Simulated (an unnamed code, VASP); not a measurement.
Two plane-wave programs on Si

```
CELL_PARAMETERS angstrom
-2.40120 2.40120 1.32237
2.40120 -2.40120 1.32237
2.40120 2.40120 -1.32237
ATOMIC_POSITIONS crystal
Si 0.33507 0.83507 0.50000
Si 0.41493 0.41493 0.00000
```

Change from the starting cell: mode 4 (121.1 1/cm) frozen in, largest displacement +0.225 Å.

Alike in both runs: task single point; functional r2SCAN; k mesh 26 × 26 × 26; occupations gaussian, width 0.15 eV; no spin polarisation.

|  | VASP | unnamed code |
| --- | --- | --- |
| version | VASP 6.6.1 | unnamed code |
| potentials or method | VASP PAW PBE potentials, release 64 (Si) | scalar-relativistic, plane waves, PAW |
| plane-wave cutoff (eV) | 520 | 500 |
| valence electrons in the cell | 8 | 8 |

VASP gave:

- gap on the k mesh at the Fermi level (eV): none
- pressure (GPa): -0.7
- traceless stress, the component that is largest in VASP (GPa): 7.26
- rms of the force components (eV/Å): 0.093

**Question.** Estimate the unnamed code's values.

**Answer.** gap on the k mesh at the Fermi level (eV): none; pressure (GPa): -0.6; traceless stress, the component that is largest in VASP (GPa): 7.36; rms of the force components (eV/Å): 0.091.

VASP's potentials were made for PBE, not for r2SCAN. Atom by atom the forces differ by 0.002 eV/Å (rms over components). A gap of «none» marks a metal or a gap that the smearing closes. With one functional, cell and mesh, what is left measures potentials, basis and numerics.

Time and hardware:

- unnamed code: 37 s of wall time on 2 threads of an Arm Neoverse V2, started by `dft run input.yaml --threads 2 --pin off --max-ram 5120MiB --backend cpu --events-out ev --progress --plain --runs-dir out`.

Each time is that of a single run on a host shared with other jobs, which can slow it. A time includes anything else that the run computed. The unnamed code was a development build.
